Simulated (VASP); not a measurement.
Write the native input for VASP 6.6.1 that does the following.

```yaml
Task: single point
Functional: PBE
Dispersion: D3(BJ)
Potentials_or_basis: VASP PAW PBE potentials, release 64 (C)
Cutoff: 520 eV
k_mesh: 15 × 15 × 1
Occupations: gaussian, width 0.1 eV
Spin: no spin polarisation
Dipole_correction: yes
Further_INCAR_settings: ALGO = Normal; EDIFF = 1e-06; NBANDS = 16; NELMDL = -8
```

The structure of C lies in POSCAR:

```
C
1.0
    2.4657005716      0.0000000000      0.0000000000
   -1.2328502858      2.1353593332      0.0000000000
    0.0000000000      0.0000000000     17.5000000000
C
4
Direct
    0.3333333333      0.6666666667      0.2571428571
    0.6666666667      0.3333333333      0.2571428571
    0.3333333333      0.6666666667      0.4417142857
    0.6666666667      0.3333333333      0.4417142857
```

These files were run (other wordings do the same):

INCAR

```
  ALGO = Normal
  DIPOL = 0.5 0.5 0.349
  EDIFF = 1E-6
  ENCUT = 520
  GGA = PE
  GGA_COMPAT = F
  IDIPOL = 3
  ISIF = 2
  ISMEAR = 0
  IVDW = 12
  LASPH = T
  LCHARG = F
  LDIPOL = T
  LREAL = F
  LWAVE = F
  NBANDS = 16
  NELM = 120
  NELMDL = -8
  PREC = Accurate
  SIGMA = 0.1
```

KPOINTS

```
k-points
0
Gamma
  15 15 1
```

Potentials or basis: VASP PAW PBE potentials, release 64 (C).

The run is started by

```sh
$ cat potpaw_PBE.64/C/POTCAR > POTCAR
$ mpirun -np 1 vasp_std > vasp.out
```

Results of the run:

```json
{
 "Largest force": "0.100 eV/Å",
 "Dispersion energy per atom": "-0.123 eV"
}
```

Run time: 72 s on 1 thread of Intel Xeon 8481C (shared host), peak memory 0.21 GiB.
